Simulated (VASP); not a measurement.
# BiTe3 (Im-3m) in VASP: a series of runs

Runs on BiTe3. Level: PBE. Tasks: single point.

Program: VASP 6.6.1. These are calculated values, not measurements. Logs are shortened: lines on timing, memory, paths and dates and some standing lists are left out, and cuts for length are marked.

## Step 1: The cell of the first run

Symmetry: Im-3m, No. 229, cubic system. Conventional cell: a = 6.492 Å, b = 6.492 Å, c = 6.492 Å, α = 90.00°, β = 90.00°, γ = 90.00°. Bi (site symmetry m-3m) has 6 Te at 3.25 Å within 4.3 Å. Te (site symmetry 4/mmm) has 2 Bi at 3.25 Å and 4 Te at 3.25 Å within 4.3 Å.

The cell was generated, and may not be a known phase.

## Step 2: Single point, PBE

INCAR

```
SYSTEM = BiTe3
PREC = Accurate
ENCUT = 500
EDIFF = 1E-6
ISMEAR = 0
SIGMA = 0.1
LREAL = .False.
LASPH = .True.
NELM = 120
ALGO = Normal
ISIF = 2
LWAVE = .False.
LCHARG = .False.
GGA = PE
NBANDS = 24
GGA_COMPAT = .False.
```

KPOINTS

```
regular mesh
0
Gamma
  4 4 4
  0 0 0
```

POSCAR

```
BiTe3
1.0
   -3.2459693822      3.2459693822      3.2459693822
    3.2459693822     -3.2459693822      3.2459693822
    3.2459693822      3.2459693822     -3.2459693822
Bi Te
1 3
Direct
    0.0000000000      0.0000000000      0.0000000000
    0.0000000000      0.5000000000      0.5000000000
    0.5000000000      0.0000000000      0.5000000000
    0.5000000000      0.5000000000      0.0000000000
```

Potentials or basis: VASP PAW PBE potentials, release 64 (Bi_d, Te).

Launch:

```sh
> cat potpaw_PBE.64/Bi_d/POTCAR potpaw_PBE.64/Te/POTCAR > POTCAR
> mpirun -np 1 vasp_std > vasp.out
```

OUTCAR:

```text
SYSTEM = BiTe3
   PREC = Accurate
   ENCUT = 500
   EDIFF = 1E-6
   ISMEAR = 0
   LREAL = .False.
   LASPH = .True.
   NELM = 120
   ISIF = 2
   GGA = PE

 ion  position               nearest neighbor table
   1  0.000  0.000  0.000-   2 3.25   3 3.25   4 3.25   2 3.25   3 3.25   4 3.25
   2  0.000  0.500  0.500-   1 3.25   3 3.25   4 3.25   1 3.25   4 3.25   3 3.25
   3  0.500  0.000  0.500-   1 3.25   2 3.25   4 3.25   4 3.25   1 3.25   2 3.25
   4  0.500  0.500  0.000-   1 3.25   2 3.25   3 3.25   3 3.25   2 3.25   1 3.25

  LATTYP: Found a body centered cubic cell.
 ALAT       =     6.4919387644

  Lattice vectors:

 A1 = (  -3.2459693822,   3.2459693822,   3.2459693822)
 A2 = (   3.2459693822,  -3.2459693822,   3.2459693822)
 A3 = (   3.2459693822,   3.2459693822,  -3.2459693822)

Analysis of symmetry for initial positions (statically):
=====================================================================
 Subroutine PRICEL returns:
 Original cell was already a primitive cell.

 Routine SETGRP: Setting up the symmetry group for a
 body centered cubic supercell.

 Subroutine GETGRP returns: Found 48 space group operations
 (whereof 48 operations were pure point group operations)
 out of a pool of 48 trial point group operations.

The static configuration has the point symmetry O_h .

Analysis of symmetry for dynamics (positions and initial velocities):
=====================================================================
 Subroutine PRICEL returns:
 Original cell was already a primitive cell.

 Routine SETGRP: Setting up the symmetry group for a
 body centered cubic supercell.

 Subroutine GETGRP returns: Found 48 space group operations
 (whereof 48 operations were pure point group operations)
 out of a pool of 48 trial point group operations.

The dynamic configuration has the point symmetry O_h .

 Subroutine INISYM returns: Found 48 space group operations
 (whereof 48 operations are pure point group operations),
 and found     1 'primitive' translations

----------------------------------------------------------------------------------------

                                     Primitive cell

  volume of cell :     136.8023

  direct lattice vectors                    reciprocal lattice vectors
    -3.245969382  3.245969382  3.245969382     0.000000000  0.154037189  0.154037189
     3.245969382 -3.245969382  3.245969382     0.154037189  0.000000000  0.154037189
     3.245969382  3.245969382 -3.245969382     0.154037189  0.154037189  0.000000000

  length of vectors
     5.622183890  5.622183890  5.622183890     0.217841482  0.217841482  0.217841482

  position of ions in fractional coordinates (direct lattice)
     0.000000000  0.000000000  0.000000000
     0.000000000  0.500000000  0.500000000
     0.500000000  0.000000000  0.500000000
     0.500000000  0.500000000  0.000000000

  ion indices of the primitive-cell ions
   primitive index   ion index
                 1           1
                 2           2
                 3           3
                 4           4

----------------------------------------------------------------------------------------

 KPOINTS: regular mesh

Automatic generation of k-mesh.
 Grid dimensions read from file:
 generate k-points for:    4    4    4

 Generating k-lattice:

  Cartesian coordinates                     Fractional coordinates (reciprocal lattice)
     0.000000000  0.038509297  0.038509297     0.250000000  0.000000000  0.000000000
     0.038509297  0.000000000  0.038509297     0.000000000  0.250000000  0.000000000
     0.038509297  0.038509297  0.000000000     0.000000000  0.000000000  0.250000000

  Length of vectors
     0.054460371  0.054460371  0.054460371

  Shift w.r.t. Gamma in fractional coordinates (k-lattice)
     0.000000000  0.000000000  0.000000000

 Subroutine IBZKPT returns following result:
 ===========================================

 Found      8 irreducible k-points:

 Following reciprocal coordinates:
            Coordinates               Weight
  0.000000  0.000000  0.000000      1.000000
  0.250000  0.000000  0.000000     12.000000
  0.500000  0.000000  0.000000      6.000000
  0.250000  0.250000  0.000000     24.000000
  0.250000  0.250000  0.250000      2.000000
 -0.250000  0.250000  0.250000      6.000000
  0.500000  0.500000  0.250000     12.000000
  0.500000  0.500000  0.500000      1.000000
   k-points           NKPTS =      8   k-points in BZ     NKDIM =      8   number of bands    NBANDS=     24
   number of dos      NEDOS =    301   number of ions     NIONS =      4
   total plane-waves  NPLWV =  74088
   dimension x,y,z NGX =    42 NGY =   42 NGZ =   42
   dimension x,y,z NGXF=    84 NGYF=   84 NGZF=   84
   ions per type =               1   3
   NGX,Y,Z   is equivalent  to a cutoff of  12.42, 12.42, 12.42 a.u.
   NGXF,Y,Z  is equivalent  to a cutoff of  24.84, 24.84, 24.84 a.u.
 SYSTEM =  BiTe3
   PREC   = accura    normal or accurate (medium, high low for compatibility)
   ISTART =      0    job   : 0-new  1-cont  2-samecut
   ICHARG =      2    charge: 1-file 2-atom 10-const
   ISPIN  =      1    spin polarized calculation?
   LNONCOLLINEAR =      F non collinear calculations
   LSORBIT =      F    spin-orbit coupling
   LASPH  =      T    aspherical Exc in radial PAW
   ENCUT  =  500.0 eV  36.75 Ry    6.06 a.u.  10.25 10.25 10.25*2*pi/ulx,y,z
   NELM   =    120;   NELMIN=  2; NELMDL= -5     # of ELM steps
   EDIFF  = 0.1E-05   stopping-criterion for ELM
   LREAL  =      F    real-space projection
   EDIFFG = 0.1E-04   stopping-criterion for IOM
   NSW    =      0    number of steps for IOM
   IBRION =     -1    ionic relax: 0-MD 1-quasi-New 2-CG
   NFREE  =      0    steps in history (QN), initial steepest desc. (CG)
   ISIF   =      2    stress and relaxation
   ISYM   =      2    0-nonsym 1-usesym 2-fastsym
   POTIM  = 0.5000    time-step for ionic-motion
   TEBEG  =    0.0;   TEEND  =   0.0 temperature during run
   PSTRESS=    0.0 pullay stress
   NELECT =      33.0000    total number of electrons
   NUPDOWN=      -1.0000    fix difference up-down
   EMIN   =  10.00;   EMAX   =-10.00  energy-range for DOS
   EFERMI =   0.00;   METHOD = LEGACY
   ISMEAR =     0;   SIGMA  =   0.10  broadening in eV -4-tet -1-fermi 0-gaus
   EFERMI_NEDOS =   21; number of points for ismear=-14 and -15
   IALGO  =     38    algorithm
   IMIX   =      4    mixing-type and parameters
     AMIX     =   0.40;   BMIX     =  1.00
     AMIX_MAG =   1.60;   BMIX_MAG =  1.00
  volume/ion in A,a.u.               =      34.20       230.80
  Fermi-wavevector in a.u.,A,eV,Ry     =   1.019096  1.925812 14.130419  1.038556
  Thomas-Fermi vector in A             =   2.152591
   LORBIT       =      0    0 simple, 1 ext, 2 COOP (PROOUT), +10 PAW based schemes
   GGA     = PE    functional components
   LHFCALC =     F    Hartree Fock is set to
   AEXX    =    0.0000 exact exchange contribution
   IVDW    =     0    specifies the selected vdW correction
   LEPSILON=     F    determine dielectric tensor
   LRPA    =     F    only Hartree local field effects (RPA)
 non-spin polarized calculation
 Gauss-broadening in eV      SIGMA  =   0.10
  energy-cutoff  :      500.00
  volume of cell :      136.80
 maximum number of plane-waves:      3511
 NGX is ok and might be reduce to    42

 number of electron      32.9999998 magnetization

 Free energy of the ion-electron system (eV)
  ---------------------------------------------------
  ext. energy  EPLUGINS =         0.00000000
  ---------------------------------------------------
  free energy    TOTEN  =       -13.26179042 eV

  energy without entropy =      -13.23573566  energy(sigma->0) =      -13.24876304

 E-fermi :   6.2788     XC(G=0):  -9.2376

 val. band max:        6.1630273010   @ k =   0.5000   0.0000   0.0000
 cond. band min:       6.2818630447   @ k =   0.2500   0.2500   0.0000
 fundamental gap:      0.1188357437
 Fermi energy:         6.2788372374

 k-point     1 :       0.0000    0.0000    0.0000
  band No.  band energies     occupation
      1     -16.7899      2.00000
      2     -16.7899      2.00000
      3     -16.7816      2.00000
      4     -16.7816      2.00000
      5     -16.7816      2.00000
      6      -7.1671      2.00000
[... 16 lines left out ...]
     23      10.6599      0.00000
     24      10.6599      0.00000

 k-point     2 :       0.2500    0.0000    0.0000
  band No.  band energies     occupation
      1     -16.7900      2.00000
      2     -16.7898      2.00000
      3     -16.7817      2.00000
      4     -16.7815      2.00000
      5     -16.7813      2.00000
      6      -6.8162      2.00000
[... 16 lines left out ...]
     23      10.0031      0.00000
     24      10.2808      0.00000

 k-point     3 :       0.5000    0.0000    0.0000
  band No.  band energies     occupation
      1     -16.7902      2.00000
      2     -16.7897      2.00000
      3     -16.7818      2.00000
      4     -16.7815      2.00000
      5     -16.7810      2.00000
      6      -5.9065      2.00000
[... 16 lines left out ...]
     23      11.4573      0.00000
     24      12.1225      0.00000

 k-point     4 :       0.2500    0.2500    0.0000
  band No.  band energies     occupation
      1     -16.7900      2.00000
      2     -16.7898      2.00000
      3     -16.7817      2.00000
      4     -16.7814      2.00000
      5     -16.7811      2.00000
      6      -6.1550      2.00000
[... 16 lines left out ...]
     23      11.9336      0.00000
     24      11.9614      0.00000

 k-point     5 :       0.2500    0.2500    0.2500
  band No.  band energies     occupation
      1     -16.7897      2.00000
      2     -16.7897      2.00000
      3     -16.7815      2.00000
      4     -16.7815      2.00000
      5     -16.7815      2.00000
      6      -5.2539      2.00000
[... 16 lines left out ...]
     23      13.7212      0.00000
     24      13.7212      0.00000

 k-point     6 :      -0.2500    0.2500    0.2500
  band No.  band energies     occupation
      1     -16.7904      2.00000
      2     -16.7899      2.00000
      3     -16.7814      2.00000
      4     -16.7814      2.00000
      5     -16.7813      2.00000
      6      -6.5026      2.00000
[... 16 lines left out ...]
     23      11.1527      0.00000
     24      11.1527      0.00000

 k-point     7 :       0.5000    0.5000    0.2500
  band No.  band energies     occupation
      1     -16.7905      2.00000
      2     -16.7903      2.00000
      3     -16.7814      2.00000
      4     -16.7812      2.00000
      5     -16.7810      2.00000
      6      -5.7585      2.00000
[... 16 lines left out ...]
     23      11.2034      0.00000
     24      12.1592      0.00000

 k-point     8 :       0.5000    0.5000    0.5000
  band No.  band energies     occupation
      1     -16.7908      2.00000
      2     -16.7908      2.00000
      3     -16.7810      2.00000
      4     -16.7810      2.00000
      5     -16.7810      2.00000
      6      -5.5929      2.00000
[... 16 lines left out ...]
     23      10.8220      0.00000
     24      10.8220      0.00000

------------------------ aborting loop because EDIFF is reached ----------------------------------------

  FORCE on cell =-STRESS in cart. coord.  units (eV):
  Direction    XX          YY          ZZ          XY          YZ          ZX
  --------------------------------------------------------------------------------------
  -------------------------------------------------------------------------------------
  Total       -0.6358634     -0.6358634     -0.6358634      0.0000000      0.0000000     -0.0000000
  in kB       -7.4469973     -7.4469973     -7.4469973      0.0000000      0.0000000     -0.0000000
  external PRESSURE =      -7.4469973 kB  Pullay stress =       0.0000000 kB

 VOLUME and BASIS-vectors are now :
 -----------------------------------------------------------------------------
  energy-cutoff  :      500.00
  volume of cell :      136.80
      direct lattice vectors                 reciprocal lattice vectors
    -3.245969382  3.245969382  3.245969382     0.000000000  0.154037189  0.154037189
     3.245969382 -3.245969382  3.245969382     0.154037189  0.000000000  0.154037189
     3.245969382  3.245969382 -3.245969382     0.154037189  0.154037189  0.000000000

 POSITION                                       TOTAL-FORCE (eV/Angst)
 -----------------------------------------------------------------------------------
      0.00000      0.00000      0.00000         0.000000     -0.000000      0.000000
      3.24597      0.00000      0.00000         0.000000     -0.000000      0.000000
      0.00000      3.24597      0.00000        -0.000000      0.000000     -0.000000
      0.00000      0.00000      3.24597        -0.000000     -0.000000      0.000000
 -----------------------------------------------------------------------------------
    total drift:                               -0.000000      0.000000     -0.000000

  FREE ENERGIE OF THE ION-ELECTRON SYSTEM (eV)
  ---------------------------------------------------
  free  energy   TOTEN  =       -13.2617904225 eV

  energy  without entropy=      -13.2357356646  energy(sigma->0) =      -13.24876304
```

Run time: 22 s. Hardware: 1 thread of Intel Xeon 8481C, shared host; peak memory 0.25 GiB.

What came out:

```yaml
Free_energy: -13.2618 eV
Pressure: -0.7 GPa
Band_gap_on_the_k_mesh: zero (an odd number of electrons rules out a gap without spin polarisation)
```

Caveat: spin-orbit coupling is left out, which moves the levels of the heavy elements; an odd number of electrons without spin polarisation forces a metal; a magnetic or distorted state may lie lower.

## Step 3: Single point, PBE

INCAR

```
PREC = Accurate
ENCUT = 500
EDIFF = 1E-6
ISMEAR = 0
SIGMA = 0.2
LREAL = F
LASPH = T
NELM = 120
ALGO = Normal
ISIF = 2
LWAVE = F
LCHARG = F
GGA = PE
NBANDS = 24
GGA_COMPAT = F
```

KPOINTS

```
regular mesh
0
Gamma
  4 4 4
```

POSCAR is that of step 2.

Potentials or basis: VASP PAW PBE potentials, release 64 (Bi_d, Te).

Launch:

```sh
> cat potpaw_PBE.64/Bi_d/POTCAR potpaw_PBE.64/Te/POTCAR > POTCAR
> mpirun -np 1 vasp_std > vasp.out
```

OUTCAR:

```text
PREC = Accurate
   ENCUT = 500
   EDIFF = 1E-6
   ISMEAR = 0
   LREAL = F
   LASPH = T
   NELM = 120
   ISIF = 2
   GGA = PE

 ion  position               nearest neighbor table
   1  0.000  0.000  0.000-   2 3.25   3 3.25   4 3.25   2 3.25   3 3.25   4 3.25
   2  0.000  0.500  0.500-   1 3.25   3 3.25   4 3.25   1 3.25   4 3.25   3 3.25
   3  0.500  0.000  0.500-   1 3.25   2 3.25   4 3.25   4 3.25   1 3.25   2 3.25
   4  0.500  0.500  0.000-   1 3.25   2 3.25   3 3.25   3 3.25   2 3.25   1 3.25

  LATTYP: Found a body centered cubic cell.
 ALAT       =     6.4919387644

  Lattice vectors:

 A1 = (  -3.2459693822,   3.2459693822,   3.2459693822)
 A2 = (   3.2459693822,  -3.2459693822,   3.2459693822)
 A3 = (   3.2459693822,   3.2459693822,  -3.2459693822)

Analysis of symmetry for initial positions (statically):
=====================================================================
 Subroutine PRICEL returns:
 Original cell was already a primitive cell.

 Routine SETGRP: Setting up the symmetry group for a
 body centered cubic supercell.

[... 152 lines left out ...]
  energy without entropy =      -13.21265768  energy(sigma->0) =      -13.25366956

 E-fermi :   6.2930     XC(G=0):  -9.2371

 val. band max:        6.2870846384   @ k =   0.2500   0.2500   0.0000
 cond. band min:       6.3624198527   @ k =   0.5000   0.0000   0.0000
 fundamental gap:      0.0753352143
 Fermi energy:         6.2930104271

 k-point     1 :       0.0000    0.0000    0.0000
  band No.  band energies     occupation
      1     -16.7720      2.00000
      2     -16.7720      2.00000
      3     -16.7636      2.00000
      4     -16.7636      2.00000
      5     -16.7636      2.00000
      6      -7.1670      2.00000
[... 205 lines left out ...]
     23      10.8212      0.00000
     24      10.8212      0.00000

------------------------ aborting loop because EDIFF is reached ----------------------------------------

  FORCE on cell =-STRESS in cart. coord.  units (eV):
  Direction    XX          YY          ZZ          XY          YZ          ZX
  --------------------------------------------------------------------------------------
  -------------------------------------------------------------------------------------
  Total       -0.5451044     -0.5451044     -0.5451044     -0.0000000     -0.0000000     -0.0000000
  in kB       -6.3840613     -6.3840613     -6.3840613     -0.0000000     -0.0000000     -0.0000000
  external PRESSURE =      -6.3840613 kB  Pullay stress =       0.0000000 kB

 VOLUME and BASIS-vectors are now :
 -----------------------------------------------------------------------------
  energy-cutoff  :      500.00
  volume of cell :      136.80
      direct lattice vectors                 reciprocal lattice vectors
    -3.245969382  3.245969382  3.245969382     0.000000000  0.154037189  0.154037189
     3.245969382 -3.245969382  3.245969382     0.154037189  0.000000000  0.154037189
     3.245969382  3.245969382 -3.245969382     0.154037189  0.154037189  0.000000000

 POSITION                                       TOTAL-FORCE (eV/Angst)
 -----------------------------------------------------------------------------------
      0.00000      0.00000      0.00000        -0.000000      0.000000      0.000000
      3.24597      0.00000      0.00000        -0.000000     -0.000000      0.000000
      0.00000      3.24597      0.00000         0.000000     -0.000000      0.000000
      0.00000      0.00000      3.24597         0.000000      0.000000     -0.000000
 -----------------------------------------------------------------------------------
    total drift:                               -0.000000      0.000000     -0.000000

  FREE ENERGIE OF THE ION-ELECTRON SYSTEM (eV)
  ---------------------------------------------------
  free  energy   TOTEN  =       -13.2946814401 eV

  energy  without entropy=      -13.2126576753  energy(sigma->0) =      -13.25366956
```

stdout:

```text
POSCAR found type information on POSCAR BiTe
 POSCAR found :  2 types and       4 ions
 scaLAPACK will be used
 LDA part: xc-table for (Slater+PW92), standard interpolation
 POSCAR, INCAR and KPOINTS ok, starting setup
 FFT: planning ... GRIDC
 FFT: planning ... GRID_SOFT
 FFT: planning ... GRID
 WAVECAR not read
 entering main loop
```

Run time: 22 s. Hardware: 1 thread of Intel Xeon 8481C, shared host; peak memory 0.25 GiB.

Results:

```
Free energy            : -13.2947 eV
Pressure               : -0.6 GPa
Band gap on the k mesh : zero (an odd number of electrons rules out a gap without spin polarisation)
```

Caveat: spin-orbit coupling is left out, which moves the levels of the heavy elements; an odd number of electrons without spin polarisation forces a metal; a magnetic or distorted state may lie lower.

The gap in the log of VASP goes by the Fermi energy; the results here count the filled bands.